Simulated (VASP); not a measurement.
# CdF2 (Fm-3m) in VASP: a series of runs

Aim: see how the results for CdF2 move with the level of theory and the settings. Levels: PBE-based screened hybrid with 75 % exact exchange, PBE-based global hybrid with 75 % exact exchange. Tasks: single point.

Program: VASP 6.6.1. These are calculated values, not measurements. Logs are shortened: lines on timing, memory, paths and dates and some standing lists are left out, and cuts for length are marked.

## 1. The cell of the first run

The structure is cubic, space group Fm-3m (No. 225). The conventional cell has a = 5.365 Å, b = 5.365 Å, c = 5.365 Å, α = 90.00°, β = 90.00°, γ = 90.00°. Within 3.1 Å of Cd (site symmetry m-3m) lie 8 F at 2.32 Å. Within 3.1 Å of F (site symmetry -43m) lie 4 Cd at 2.32 Å and 6 F at 2.68 Å.

## 2. Single point, PBE-based screened hybrid with 75 % exact exchange

Input file POSCAR:

```
CdF2
1.0
    0.0000000000      2.6825809990      2.6825809990
    2.6825809990      0.0000000000      2.6825809990
    2.6825809990      2.6825809990      0.0000000000
Cd F
1 2
Direct
    0.0000000000      0.0000000000      0.0000000000
    0.2500000000      0.2500000000      0.2500000000
    0.7500000000      0.7500000000      0.7500000000
```

Input file INCAR.step1:

```
ALGO = Normal ; EDIFF = 1E-5
ENCUT = 520 ; GGA = PE
ISIF = 2 ; ISMEAR = 0
LASPH = True ; LCHARG = False
LREAL = False ; LWAVE = True
NBANDS = 20 ; NELM = 80
PREC = Accurate ; SIGMA = 0.01
```

Input file INCAR.step2:

```
AEXX = 0.75 ; ALGO = Normal
EDIFF = 1E-7 ; ENCUT = 520
GGA = PE ; HFSCREEN = 0.1
ISIF = 2 ; ISMEAR = 0
ISTART = 1 ; LASPH = True
LCHARG = False ; LHFCALC = True
LREAL = False ; LWAVE = False
NBANDS = 20 ; NELM = 80
PREC = Accurate ; PRECFOCK = Normal
SIGMA = 0.01
```

Input file KPOINTS:

```
k-points
0
Gamma
  4 4 4
```

Potentials or basis: VASP PAW PBE potentials, release 64 (Cd, F).

Started as:

```bash
> cat potpaw_PBE.64/Cd/POTCAR potpaw_PBE.64/F/POTCAR > POTCAR
> cp INCAR.step1 INCAR
> mpirun -np 1 vasp_std > vasp.out
> cp INCAR.step2 INCAR
> mpirun -np 1 vasp_std > vasp.out
```

OUTCAR:

```text
AEXX = 0.75
   EDIFF = 1E-7
   ENCUT = 520
   GGA = PE
   HFSCREEN = 0.1
   ISIF = 2
   ISMEAR = 0
   ISTART = 1
   LASPH = True
   LHFCALC = True
   LREAL = False
   NELM = 80
   PREC = Accurate
   PRECFOCK = Normal

 ion  position               nearest neighbor table
   1  0.000  0.000  0.000-   3 2.32   3 2.32   3 2.32   2 2.32   3 2.32   2 2.32   2 2.32   2 2.32

   2  0.250  0.250  0.250-   1 2.32   1 2.32   1 2.32   1 2.32
   3  0.750  0.750  0.750-   1 2.32   1 2.32   1 2.32   1 2.32

  LATTYP: Found a face centered cubic cell.
 ALAT       =     5.3651619980

  Lattice vectors:

 A1 = (   0.0000000000,   2.6825809990,   2.6825809990)
 A2 = (   2.6825809990,   0.0000000000,   2.6825809990)
 A3 = (   2.6825809990,   2.6825809990,   0.0000000000)

Analysis of symmetry for initial positions (statically):
=====================================================================
 Subroutine PRICEL returns:
 Original cell was already a primitive cell.

 Routine SETGRP: Setting up the symmetry group for a
 face centered cubic supercell.

 Subroutine GETGRP returns: Found 48 space group operations
 (whereof 48 operations were pure point group operations)
 out of a pool of 48 trial point group operations.

The static configuration has the point symmetry O_h .

Analysis of symmetry for dynamics (positions and initial velocities):
=====================================================================
 Subroutine PRICEL returns:
 Original cell was already a primitive cell.

 Routine SETGRP: Setting up the symmetry group for a
 face centered cubic supercell.

 Subroutine GETGRP returns: Found 48 space group operations
 (whereof 48 operations were pure point group operations)
 out of a pool of 48 trial point group operations.

The dynamic configuration has the point symmetry O_h .

 Subroutine INISYM returns: Found 48 space group operations
 (whereof 48 operations are pure point group operations),
 and found     1 'primitive' translations

----------------------------------------------------------------------------------------

                                     Primitive cell

  volume of cell :      38.6090

  direct lattice vectors                    reciprocal lattice vectors
     0.000000000  2.682580999  2.682580999    -0.186387662  0.186387662  0.186387662
     2.682580999  0.000000000  2.682580999     0.186387662 -0.186387662  0.186387662
     2.682580999  2.682580999  0.000000000     0.186387662  0.186387662 -0.186387662

  length of vectors
     3.793742431  3.793742431  3.793742431     0.322832900  0.322832900  0.322832900

  position of ions in fractional coordinates (direct lattice)
     0.000000000  0.000000000  0.000000000
     0.250000000  0.250000000  0.250000000
     0.750000000  0.750000000  0.750000000

  ion indices of the primitive-cell ions
   primitive index   ion index
                 1           1
                 2           2
                 3           3

----------------------------------------------------------------------------------------

 KPOINTS: k-points

Automatic generation of k-mesh.
 Grid dimensions read from file:
 generate k-points for:    4    4    4

 Generating k-lattice:

  Cartesian coordinates                     Fractional coordinates (reciprocal lattice)
    -0.046596915  0.046596915  0.046596915     0.250000000  0.000000000  0.000000000
     0.046596915 -0.046596915  0.046596915     0.000000000  0.250000000  0.000000000
     0.046596915  0.046596915 -0.046596915     0.000000000  0.000000000  0.250000000

  Length of vectors
     0.080708225  0.080708225  0.080708225

  Shift w.r.t. Gamma in fractional coordinates (k-lattice)
     0.000000000  0.000000000  0.000000000

 Subroutine IBZKPT returns following result:
 ===========================================

 Found      8 irreducible k-points:

 Following reciprocal coordinates:
            Coordinates               Weight
  0.000000  0.000000  0.000000      1.000000
  0.250000  0.000000  0.000000      8.000000
  0.500000  0.000000  0.000000      4.000000
  0.250000  0.250000  0.000000      6.000000
  0.500000  0.250000  0.000000     24.000000
 -0.250000  0.250000  0.000000     12.000000
  0.500000  0.500000  0.000000      3.000000
 -0.250000  0.500000  0.250000      6.000000
   k-points           NKPTS =      8   k-points in BZ     NKDIM =     64   number of bands    NBANDS=     20
   number of dos      NEDOS =    301   number of ions     NIONS =      3
   total plane-waves  NPLWV =  21952
   dimension x,y,z NGX =    28 NGY =   28 NGZ =   28
   dimension x,y,z NGXF=    56 NGYF=   56 NGZF=   56
   ions per type =               1   2
   NGX,Y,Z   is equivalent  to a cutoff of  12.27, 12.27, 12.27 a.u.
   NGXF,Y,Z  is equivalent  to a cutoff of  24.54, 24.54, 24.54 a.u.
 SYSTEM =  unknown system
   PREC   = accura    normal or accurate (medium, high low for compatibility)
   ISTART =      1    job   : 0-new  1-cont  2-samecut
   ICHARG =      0    charge: 1-file 2-atom 10-const
   ISPIN  =      1    spin polarized calculation?
   LNONCOLLINEAR =      F non collinear calculations
   LSORBIT =      F    spin-orbit coupling
   LASPH  =      T    aspherical Exc in radial PAW
   ENCUT  =  520.0 eV  38.22 Ry    6.18 a.u.   7.05  7.05  7.05*2*pi/ulx,y,z
   NELM   =     80;   NELMIN=  2; NELMDL=  0     # of ELM steps
   EDIFF  = 0.1E-06   stopping-criterion for ELM
   LREAL  =      F    real-space projection
   EDIFFG = 0.1E-05   stopping-criterion for IOM
   NSW    =      0    number of steps for IOM
   IBRION =     -1    ionic relax: 0-MD 1-quasi-New 2-CG
   NFREE  =      0    steps in history (QN), initial steepest desc. (CG)
   ISIF   =      2    stress and relaxation
   ISYM   =      3    0-nonsym 1-usesym 2-fastsym
   POTIM  = 0.5000    time-step for ionic-motion
   TEBEG  =    0.0;   TEEND  =   0.0 temperature during run
   PSTRESS=    0.0 pullay stress
   NELECT =      26.0000    total number of electrons
   NUPDOWN=      -1.0000    fix difference up-down
   EMIN   =  10.00;   EMAX   =-10.00  energy-range for DOS
   EFERMI =   0.00;   METHOD = LEGACY
   ISMEAR =     0;   SIGMA  =   0.01  broadening in eV -4-tet -1-fermi 0-gaus
   EFERMI_NEDOS =   21; number of points for ismear=-14 and -15
   IALGO  =     38    algorithm
   IMIX   =      1    mixing-type and parameters
     AMIX     =   0.40;   BMIX     =  1.00
     AMIX_MAG =   1.60;   BMIX_MAG =  1.00
  volume/ion in A,a.u.               =      12.87        86.85
  Fermi-wavevector in a.u.,A,eV,Ry     =   1.434949  2.711660 28.015462  2.059078
  Thomas-Fermi vector in A             =   2.554301
   LORBIT       =      0    0 simple, 1 ext, 2 COOP (PROOUT), +10 PAW based schemes
   GGA     = PE    functional components
   LHFCALC =     T    Hartree Fock is set to
   PRECFOCK=normal    Normal, Fast or Accurate (Low or Medium for compatibility)
   ENCUT4O =  -1.0   cutoff for four orbital integrals eV
   NKREDX  =     1    reduce k-point grid by
   NKREDY  =     1    reduce k-point grid by
   NKREDZ  =     1    reduce k-point grid by
   AEXX    =    0.7500 exact exchange contribution
   HFSCREEN=    0.1000 screening length (either q_TF or 0.3 A-1)
   HFSCREENC=   0.1000 screening length for correlation (either q_TF or 0.3 A-1)
   ENCUTFOCK=  -1.0 apply spherical cutoff to Coloumb kernel
   IVDW    =     0    specifies the selected vdW correction
   LEPSILON=     F    determine dielectric tensor
   LRPA    =     F    only Hartree local field effects (RPA)
 non-spin polarized calculation
 Gauss-broadening in eV      SIGMA  =   0.01
  energy-cutoff  :      520.00
  volume of cell :       38.61
 maximum number of plane-waves:      1056
  NGX = 24; NGY = 24; NGZ = 24

 number of electron      25.9999999 magnetization

 Free energy of the ion-electron system (eV)
  ---------------------------------------------------
  ext. energy  EPLUGINS =         0.00000000
  ---------------------------------------------------
  free energy    TOTEN  =       -23.20107471 eV

  energy without entropy =      -23.20107471  energy(sigma->0) =      -23.20107471

 E-fermi :  -6.6781     XC(G=0):  -4.1745

 val. band max:       -6.7553260111   @ k =  -0.2500   0.5000   0.2500
 cond. band min:       4.2306718563   @ k =   0.0000   0.0000   0.0000
 fundamental gap:     10.9859978674
 Fermi energy:        -6.6780917671

 k-point     1 :       0.0000    0.0000    0.0000
  band No.  band energies     occupation
      1     -32.5540      2.00000
      2     -31.3208      2.00000
      3     -13.5162      2.00000
      4     -13.5162      2.00000
      5     -13.5162      2.00000
      6     -11.9484      2.00000
[... 12 lines left out ...]
     19      21.5271      0.00000
     20      21.5271      0.00000

 k-point     2 :       0.2500    0.0000    0.0000
  band No.  band energies     occupation
      1     -32.3503      2.00000
      2     -31.5049      2.00000
      3     -13.2852      2.00000
      4     -13.2852      2.00000
      5     -12.7875      2.00000
      6     -11.9904      2.00000
[... 12 lines left out ...]
     19      20.5445      0.00000
     20      21.4635      0.00000

 k-point     3 :       0.5000    0.0000    0.0000
  band No.  band energies     occupation
      1     -31.9545      2.00000
      2     -31.8757      2.00000
      3     -13.0920      2.00000
      4     -13.0920      2.00000
      5     -11.9054      2.00000
      6     -11.9054      2.00000
[... 12 lines left out ...]
     19      19.7048      0.00000
     20      20.4961      0.00000

 k-point     4 :       0.2500    0.2500    0.0000
  band No.  band energies     occupation
      1     -32.3048      2.00000
      2     -31.5352      2.00000
      3     -13.1157      2.00000
      4     -13.1157      2.00000
      5     -12.6560      2.00000
      6     -12.3143      2.00000
[... 12 lines left out ...]
     19      22.1553      0.00000
     20      23.7019      0.00000

 k-point     5 :       0.5000    0.2500    0.0000
  band No.  band energies     occupation
      1     -32.0244      2.00000
      2     -31.7800      2.00000
      3     -12.8492      2.00000
      4     -12.7947      2.00000
      5     -12.2949      2.00000
      6     -11.9754      2.00000
[... 12 lines left out ...]
     19      21.6421      0.00000
     20      23.4811      0.00000

 k-point     6 :      -0.2500    0.2500    0.0000
  band No.  band energies     occupation
      1     -32.1037      2.00000
      2     -31.7181      2.00000
      3     -13.0061      2.00000
      4     -12.9336      2.00000
      5     -12.1756      2.00000
      6     -12.1453      2.00000
[... 12 lines left out ...]
     19      19.6206      0.00000
     20      24.4205      0.00000

 k-point     7 :       0.5000    0.5000    0.0000
  band No.  band energies     occupation
      1     -32.0406      2.00000
      2     -31.7395      2.00000
      3     -12.9525      2.00000
      4     -12.4293      2.00000
      5     -12.4293      2.00000
      6     -11.8465      2.00000
[... 12 lines left out ...]
     19      21.4011      0.00000
     20      23.1807      0.00000

 k-point     8 :      -0.2500    0.5000    0.2500
  band No.  band energies     occupation
      1     -31.8929      2.00000
      2     -31.8929      2.00000
      3     -12.6106      2.00000
      4     -12.4226      2.00000
      5     -12.2281      2.00000
      6     -12.2280      2.00000
[... 12 lines left out ...]
     19      20.8810      0.00000
     20      23.3820      0.00000

------------------------ aborting loop because EDIFF is reached ----------------------------------------

  FORCE on cell =-STRESS in cart. coord.  units (eV):
  Direction    XX          YY          ZZ          XY          YZ          ZX
  --------------------------------------------------------------------------------------
  -------------------------------------------------------------------------------------
  Total       -0.4680710     -0.4680710     -0.4680710      0.0000000      0.0000000     -0.0000000
  in kB      -19.4237812    -19.4237812    -19.4237812      0.0000000      0.0000000     -0.0000000
  external PRESSURE =     -19.4237812 kB  Pullay stress =       0.0000000 kB

 VOLUME and BASIS-vectors are now :
 -----------------------------------------------------------------------------
  energy-cutoff  :      520.00
  volume of cell :       38.61
      direct lattice vectors                 reciprocal lattice vectors
     0.000000000  2.682580999  2.682580999    -0.186387662  0.186387662  0.186387662
     2.682580999  0.000000000  2.682580999     0.186387662 -0.186387662  0.186387662
     2.682580999  2.682580999  0.000000000     0.186387662  0.186387662 -0.186387662

 POSITION                                       TOTAL-FORCE (eV/Angst)
 -----------------------------------------------------------------------------------
      0.00000      0.00000      0.00000        -0.000000      0.000000     -0.000000
      1.34129      1.34129      1.34129         0.000000      0.000000      0.000000
      4.02387      4.02387      4.02387         0.000000     -0.000000     -0.000000
 -----------------------------------------------------------------------------------
    total drift:                                0.000007      0.000009      0.000009

  FREE ENERGIE OF THE ION-ELECTRON SYSTEM (eV)
  ---------------------------------------------------
  free  energy   TOTEN  =       -23.2010747111 eV

  energy  without entropy=      -23.2010747111  energy(sigma->0) =      -23.20107471
```

Run time: 8.4 min. Hardware: 1 thread of Intel Xeon 6975P-C (Granite Rapids), shared host; peak memory 0.26 GiB.

What came out:

* Free energy: -23.2011 eV
* Pressure: -1.9 GPa
* Band gap on the k mesh: 10.99 eV (least direct gap 11.67 eV)

Caveat: the k points lie up to 0.51 Å⁻¹ apart; the PAW data sets were made with another functional, which shifts forces and pressure a little. A k mesh can miss the band edges.

[end of part 1 of 2]
